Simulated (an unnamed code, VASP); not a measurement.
## One calculation of C, two programs

File INCAR:

```
PREC     = Accurate       # precision mode
ENCUT    = 520            # plane-wave cutoff, eV
EDIFF    = 1E-6           # SCF threshold, eV
ISMEAR   = 0              # smearing method
SIGMA    = 0.05           # smearing width, eV
LREAL    = False          # projectors in reciprocal space
LASPH    = True           # aspherical terms in the spheres
NELM     = 100            # most SCF steps
ALGO     = Normal         # electronic algorithm
ISIF     = 2              # what is computed and relaxed
LWAVE    = False          # write WAVECAR
LCHARG   = False          # write CHGCAR
GGA      = CA             # functional
NBANDS   = 11             # bands
```

KPOINTS

```
Automatic mesh
0
Gamma
  12 12 12
```

File POSCAR:

```
C
1.0
    0.0000000000      1.7231173816      1.7651614457
    1.7231173816      0.0000000000      1.7651614457
    1.7231173816      1.7231173816      0.0000000000
C
2
Direct
    0.5000000000      0.5000000000      0.5000000000
    0.7500000000      0.7500000000      0.7500000000
```

Input for the unnamed code:

```yaml
crystal:
  lattice:
    - [0.0, 1.7231173816, 1.7651614457]
    - [1.7231173816, 0.0, 1.7651614457]
    - [1.7231173816, 1.7231173816, 0.0]
  atoms:
    - { symbol: C, position: [0.5, 0.5, 0.5] }
    - { symbol: C, position: [0.75, 0.75, 0.75] }
basis:
  ecutwfc: 520.0
kpoints:
  mp_grid: { grid: [12, 12, 12] }
hamiltonian:
  xc: lda
  pseudopotentials: { kind: paw, paw: { folder: soft_1 } }
scf:
  occupations: { method: gaussian, width: 0.05 }
output:
  forces: true
  stress: true
  eigenvalues: true
```

Alike in both runs: task single point; functional LDA; k mesh 12 × 12 × 12; occupations gaussian, width 0.05 eV; no spin polarisation.

|  | VASP | unnamed code |
| --- | --- | --- |
| version | VASP 6.6.1 | unnamed code |
| potentials or method | VASP PAW LDA potentials, release 64 (C), cutoff 520 eV | scalar-relativistic, plane waves, PAW |
| valence electrons in the cell | 8 | 8 |

```tsv
	VASP	unnamed code	unnamed code less VASP
gap on the k mesh at the Fermi level (eV)	4.00	4.01	+0.008
least direct gap on the mesh (eV)	5.54	5.54	-0.003
pressure (GPa)	27.2	25.2	-1.98
traceless stress, the component that is largest in VASP (GPa)	-16.54	-16.57	-0.032
```

LDA's correlation is that of Perdew and Zunger in VASP and of Perdew and Wang (1992) in the unnamed code.

Cost of the runs:

- unnamed code: 1.2 s of wall time on 1 thread of an Arm Neoverse V2, started by `dft run input.yaml --threads 1 --pin off --max-ram 2048MiB --backend cpu --events-out ev --progress --plain --runs-dir out`.

Each run was timed once on a host shared with other jobs, which can slow it. A time includes anything else that the run computed. The unnamed code was a development build.
